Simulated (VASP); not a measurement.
The system is TlBr.

```
Tl Br
1.0
     3.98000    0.00000    0.00000
     0.00000    3.98000    0.00000
     0.00000    0.00000    3.98000
Tl Br
1 1
Direct
  0.00000 0.00000 0.00000
  0.50000 0.50000 0.50000
```

* Program: VASP 6.6.1
* Task: relaxation of cell and atoms
* Functional: revPBE
* Dispersion: D3(BJ)
* Potentials or basis: VASP PAW PBE potentials, release 64 (Tl_d, Br)
* Cutoff: 500 eV
* k mesh: 7 × 7 × 7
* Occupations: fermi-dirac, width 0.05 eV
* Spin: no spin polarisation

At the start: pressure 0.4 GPa; volume 31.52 Å³/atom.

How do energy, volume and symmetry change on relaxing?

Over 9 steps the energy falls by 40.6 meV/atom and the volume is 34.53 Å³/atom (+9.6 %); space group Pm-3m (No. 221, to 0.1 Å) before and after.

The path:
| step | energy change (eV) | largest force (eV/Å) | pressure (GPa) | volume (Å³) |
| --- | --- | --- | --- | --- |
| 1 | 0.0000 | 0.0000 | 0.39 | 63.04 |
| 2 | -0.0018 | 0.0000 | 0.47 | 63.75 |
| 3 | -0.0242 | 0.0000 | 3.64 | 65.91 |
| 4 | -0.0759 | 0.0000 | -1.03 | 70.37 |
| 5 | -0.0809 | 0.0000 | -0.32 | 69.32 |
| 6 | -0.0810 | 0.0000 | 0.26 | 68.90 |
| 7 | -0.0812 | 0.0000 | -0.03 | 69.09 |
| 8 | -0.0811 | 0.0000 | 0.23 | 68.92 |
| 9 | -0.0812 | 0.0000 | 0.00 | 69.07 |

Final structure:
```
CELL_PARAMETERS angstrom
4.10288 0.00000 0.00000
0.00000 4.10288 0.00000
0.00000 0.00000 4.10288
ATOMIC_POSITIONS crystal
Tl 0.00000 0.00000 0.00000
Br 0.50000 0.50000 0.50000
```

Caveat: the PAW data sets were made with another functional, which shifts forces and pressure a little.

Cost: the revPBE+D3(BJ) cell relaxation behind this (2 atoms in its input) took 80 s (wall time) on one MPI rank of Intel Xeon Platinum 8259CL (Skylake/Cascade Lake). The command was `mpirun -np 1 vasp_std > vasp.out`. The host was shared, so the time is rough.
